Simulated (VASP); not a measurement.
# CdSe (Fm-3m) in VASP: notebook

CdSe is run at these levels: PBEsol; tasks: single point, relaxation of cell and atoms.

All numbers are computed with VASP 6.6.1; they aren't measurements. Logs are shortened: lines on timing, memory, paths and dates and some standing lists are left out, and cuts for length are marked.

**1. The cell of the first run**

It takes space group Fm-3m (No. 225, cubic). Conventional cell: a = 5.629 Å, b = 5.629 Å, c = 5.629 Å, α = 90.00°, β = 90.00°, γ = 90.00°. Within 3.7 Å of Cd (site symmetry m-3m) lie 6 Se at 2.81 Å. Within 3.7 Å of Se (site symmetry m-3m) lie 6 Cd at 2.81 Å.

**2. Single point, PBEsol**

INCAR reads:

```
SYSTEM = CdSe
  PREC = Accurate
  ENCUT = 520
  EDIFF = 1E-6
  ISMEAR = 0
  SIGMA = 0.1
  LREAL = .False.
  LASPH = .True.
  NELM = 100
  ALGO = Normal
  ISIF = 2
  LWAVE = .False.
  LCHARG = .False.
  GGA = PS
  NBANDS = 16
```

KPOINTS reads:

```
Automatic mesh
0
Gamma
  14 14 14
  0 0 0
```

POSCAR reads:

```
CdSe
1.0
    0.0000000000      2.8146489322      2.8146489322
    2.8146489322      0.0000000000      2.8146489322
    2.8146489322      2.8146489322      0.0000000000
Cd Se
1 1
Direct
    0.0000000000      0.0000000000      0.0000000000
    0.5000000000      0.5000000000      0.5000000000
```

Potentials or basis: VASP PAW PBE potentials, release 64 (Cd, Se).

Run with:

```console
$ cat potpaw_PBE.64/Cd/POTCAR potpaw_PBE.64/Se/POTCAR > POTCAR
$ mpirun -np 1 vasp_std > vasp.out
```

OUTCAR:

```text
SYSTEM = CdSe
   PREC = Accurate
   ENCUT = 520
   EDIFF = 1E-6
   ISMEAR = 0
   LREAL = .False.
   LASPH = .True.
   NELM = 100
   ISIF = 2
   GGA = PS

 ion  position               nearest neighbor table
   1  0.000  0.000  0.000-   2 2.81   2 2.81   2 2.81   2 2.81   2 2.81   2 2.81
   2  0.500  0.500  0.500-   1 2.81   1 2.81   1 2.81   1 2.81   1 2.81   1 2.81

  LATTYP: Found a face centered cubic cell.
 ALAT       =     5.6292978644

  Lattice vectors:

 A1 = (   0.0000000000,   2.8146489322,   2.8146489322)
 A2 = (   2.8146489322,   0.0000000000,   2.8146489322)
 A3 = (   2.8146489322,   2.8146489322,   0.0000000000)

Analysis of symmetry for initial positions (statically):
=====================================================================
 Subroutine PRICEL returns:
 Original cell was already a primitive cell.

 Routine SETGRP: Setting up the symmetry group for a
 face centered cubic supercell.

 Subroutine GETGRP returns: Found 48 space group operations
 (whereof 48 operations were pure point group operations)
 out of a pool of 48 trial point group operations.

The static configuration has the point symmetry O_h .

Analysis of symmetry for dynamics (positions and initial velocities):
=====================================================================
 Subroutine PRICEL returns:
 Original cell was already a primitive cell.

 Routine SETGRP: Setting up the symmetry group for a
 face centered cubic supercell.

 Subroutine GETGRP returns: Found 48 space group operations
 (whereof 48 operations were pure point group operations)
 out of a pool of 48 trial point group operations.

The dynamic configuration has the point symmetry O_h .

 Subroutine INISYM returns: Found 48 space group operations
 (whereof 48 operations are pure point group operations),
 and found     1 'primitive' translations

----------------------------------------------------------------------------------------

                                     Primitive cell

  volume of cell :      44.5967

  direct lattice vectors                    reciprocal lattice vectors
     0.000000000  2.814648932  2.814648932    -0.177642048  0.177642048  0.177642048
     2.814648932  0.000000000  2.814648932     0.177642048 -0.177642048  0.177642048
     2.814648932  2.814648932  0.000000000     0.177642048  0.177642048 -0.177642048

  length of vectors
     3.980514693  3.980514693  3.980514693     0.307685052  0.307685052  0.307685052

  position of ions in fractional coordinates (direct lattice)
     0.000000000  0.000000000  0.000000000
     0.500000000  0.500000000  0.500000000

  ion indices of the primitive-cell ions
   primitive index   ion index
                 1           1
                 2           2

[... 76 lines left out ...]
   NFREE  =      0    steps in history (QN), initial steepest desc. (CG)
   ISIF   =      2    stress and relaxation
   ISYM   =      2    0-nonsym 1-usesym 2-fastsym
   POTIM  = 0.5000    time-step for ionic-motion
   TEBEG  =    0.0;   TEEND  =   0.0 temperature during run
   PSTRESS=    0.0 pullay stress
   NELECT =      18.0000    total number of electrons
   NUPDOWN=      -1.0000    fix difference up-down
   EMIN   =  10.00;   EMAX   =-10.00  energy-range for DOS
   EFERMI =   0.00;   METHOD = LEGACY
   ISMEAR =     0;   SIGMA  =   0.10  broadening in eV -4-tet -1-fermi 0-gaus
   EFERMI_NEDOS =   21; number of points for ismear=-14 and -15
   IALGO  =     38    algorithm
   IMIX   =      4    mixing-type and parameters
     AMIX     =   0.40;   BMIX     =  1.00
     AMIX_MAG =   1.60;   BMIX_MAG =  1.00
  volume/ion in A,a.u.               =      22.30       150.48
  Fermi-wavevector in a.u.,A,eV,Ry     =   1.209850  2.286284 19.915343  1.463736
  Thomas-Fermi vector in A             =   2.345415
   LORBIT       =      0    0 simple, 1 ext, 2 COOP (PROOUT), +10 PAW based schemes
   GGA     = PS    functional components
   LHFCALC =     F    Hartree Fock is set to
   AEXX    =    0.0000 exact exchange contribution
   IVDW    =     0    specifies the selected vdW correction
   LEPSILON=     F    determine dielectric tensor
   LRPA    =     F    only Hartree local field effects (RPA)
 non-spin polarized calculation
 Gauss-broadening in eV      SIGMA  =   0.10
  energy-cutoff  :      520.00
  volume of cell :       44.60
 maximum number of plane-waves:      1243
 NGX is ok and might be reduce to    30
   NGX = 15   NGY = 15   NGZ = 15

 number of electron      17.9999992 magnetization

 Free energy of the ion-electron system (eV)
  ---------------------------------------------------
  ext. energy  EPLUGINS =         0.00000000
  ---------------------------------------------------
  free energy    TOTEN  =        -5.99242919 eV

  energy without entropy =       -5.98996714  energy(sigma->0) =       -5.99119816

 E-fermi :   2.7182     XC(G=0): -10.4895

 val. band max:        2.6846135716   @ k =  -0.2857   0.1429   0.0000
 cond. band min:       2.7974021683   @ k =  -0.4286   0.5000   0.0714
 fundamental gap:      0.1127885967
 Fermi energy:         2.7182068015

 k-point     1 :       0.0000    0.0000    0.0000
  band No.  band energies     occupation
      1     -10.6189      2.00000
      2      -5.3053      2.00000
      3      -5.3053      2.00000
      4      -5.2852      2.00000
      5      -5.2852      2.00000
      6      -5.2852      2.00000
[... 433 lines left out ...]
      3      -5.3523      2.00000
      4      -5.3383      2.00000
      5      -5.2078      2.00000
      6      -5.1772      2.00000
[... 8 lines left out ...]
     15      14.2531      0.00000
     16      14.5115      0.00000

 [... further k-points ...]

------------------------ aborting loop because EDIFF is reached ----------------------------------------

  FORCE on cell =-STRESS in cart. coord.  units (eV):
  Direction    XX          YY          ZZ          XY          YZ          ZX
  --------------------------------------------------------------------------------------
  -------------------------------------------------------------------------------------
  Total        0.1095026      0.1095026      0.1095026      0.0000000     -0.0000000      0.0000000
  in kB        3.9339826      3.9339826      3.9339826      0.0000000     -0.0000000      0.0000000
  external PRESSURE =       3.9339826 kB  Pullay stress =       0.0000000 kB

 VOLUME and BASIS-vectors are now :
 -----------------------------------------------------------------------------
  energy-cutoff  :      520.00
  volume of cell :       44.60
      direct lattice vectors                 reciprocal lattice vectors
     0.000000000  2.814648932  2.814648932    -0.177642048  0.177642048  0.177642048
     2.814648932  0.000000000  2.814648932     0.177642048 -0.177642048  0.177642048
     2.814648932  2.814648932  0.000000000     0.177642048  0.177642048 -0.177642048

 POSITION                                       TOTAL-FORCE (eV/Angst)
 -----------------------------------------------------------------------------------
      0.00000      0.00000      0.00000        -0.000000     -0.000000     -0.000000
      2.81465      2.81465      2.81465         0.000000      0.000000      0.000000
 -----------------------------------------------------------------------------------
    total drift:                               -0.000000      0.000000      0.000000

  FREE ENERGIE OF THE ION-ELECTRON SYSTEM (eV)
  ---------------------------------------------------
  free  energy   TOTEN  =        -5.9924291866 eV

  energy  without entropy=       -5.9899671357  energy(sigma->0) =       -5.99119816
```

Run time: 38 s. Hardware: 1 thread of AMD EPYC 9R45 (Zen 5), shared host; peak memory 0.19 GiB.

What came out:

```
Free energy            : -5.9924 eV
Pressure               : 0.4 GPa
Band gap on the k mesh : zero (bands 9 and 10 overlap by 0.54 eV)
```

Caveat: semilocal functionals underestimate gaps, and a narrow one can read as zero; the PAW data sets were made with another functional, which shifts forces and pressure a little.

**3. Relaxation of cell and atoms, PBEsol**

INCAR reads:

```
ALGO     = Normal         # electronic algorithm
EDIFF    = 1E-7           # SCF threshold, eV
EDIFFG   = -0.01          # ionic threshold
ENCUT    = 600            # plane-wave cutoff, eV
GGA      = PS             # functional
IBRION   = 2              # ionic algorithm
ISIF     = 3              # what is computed and relaxed
ISMEAR   = 0              # smearing method
LASPH    = True           # aspherical terms in the spheres
LCHARG   = False          # write CHGCAR
LREAL    = False          # projectors in reciprocal space
LWAVE    = False          # write WAVECAR
NELM     = 100            # most SCF steps
NSW      = 80             # ionic steps
PREC     = Accurate       # precision mode
SIGMA    = 0.1            # smearing width, eV
```

KPOINTS reads:

```
k-points
0
Gamma
  14 14 14
```

POSCAR is that of step 2.

Potentials or basis: VASP PAW PBE potentials, release 64 (Cd, Se).

Run with:

```console
$ cat potpaw_PBE.64/Cd/POTCAR potpaw_PBE.64/Se/POTCAR > POTCAR
$ mpirun -np 1 vasp_std > vasp.out
```

Wall time 65 s (1 thread of AMD EPYC 9R45 (Zen 5), shared host); peak memory 0.22 GiB.

It converged, with:

```
Free energy                           : -5.9927 eV
Relaxed volume                        : 22.40 Å³/atom
Relaxed cell                          : a = 3.987 Å, b = 3.987 Å, c = 3.987 Å, α = 60.00°, β = 60.00°, γ = 60.00°
Space group after relaxing (to 0.1 Å) : Fm-3m (No. 225)
Energy gained by relaxing             : 0.1 meV/atom
Ionic steps                           : 3
Pressure after relaxing               : 0.0 GPa
Band gap on the k mesh                : zero (bands 9 and 10 overlap by 0.54 eV)
```

Step by step:
| step | energy change (eV) | largest force (eV/Å) | pressure (GPa) | volume (Å³) |
| --- | --- | --- | --- | --- |
| 1 | 0.0000 | 0.0000 | 0.33 | 44.60 |
| 2 | -0.0002 | 0.0000 | -0.16 | 44.89 |
| 3 | -0.0002 | 0.0000 | 0.00 | 44.80 |

Final structure:
```
Cd Se
1.0
     0.00000    2.81889    2.81889
     2.81889    0.00000    2.81889
     2.81889    2.81889    0.00000
Cd Se
1 1
Direct
  0.00000 0.00000 0.00000
  0.50000 0.50000 0.50000
```

Levels at points of the mesh, in eV from the Fermi level:
| k point | band 6 | band 7 | band 8 | band 9 | band 10 | band 11 | band 12 | band 13 |
| --- | --- | --- | --- | --- | --- | --- | --- | --- |
| (0.00, 0.00, 0.00) | -7.99 | -0.73 | -0.73 | -0.73 | 0.18 | 8.61 | 8.61 | 8.61 |
| (0.50, 0.00, 0.00) | -7.83 | -5.28 | -0.05 | -0.05 | 2.84 | 5.15 | 5.15 | 6.29 |
| (0.50, 0.50, 0.00) | -7.20 | -4.53 | -2.31 | -2.31 | -0.57 | 5.26 | 10.00 | 10.61 |

Caveat: semilocal functionals underestimate gaps, and a narrow one can read as zero; the PAW data sets were made with another functional, which shifts forces and pressure a little. Zero-point motion and thermal expansion aren't in these numbers.

The gap in the log of VASP goes by the Fermi energy; the results here count the filled bands.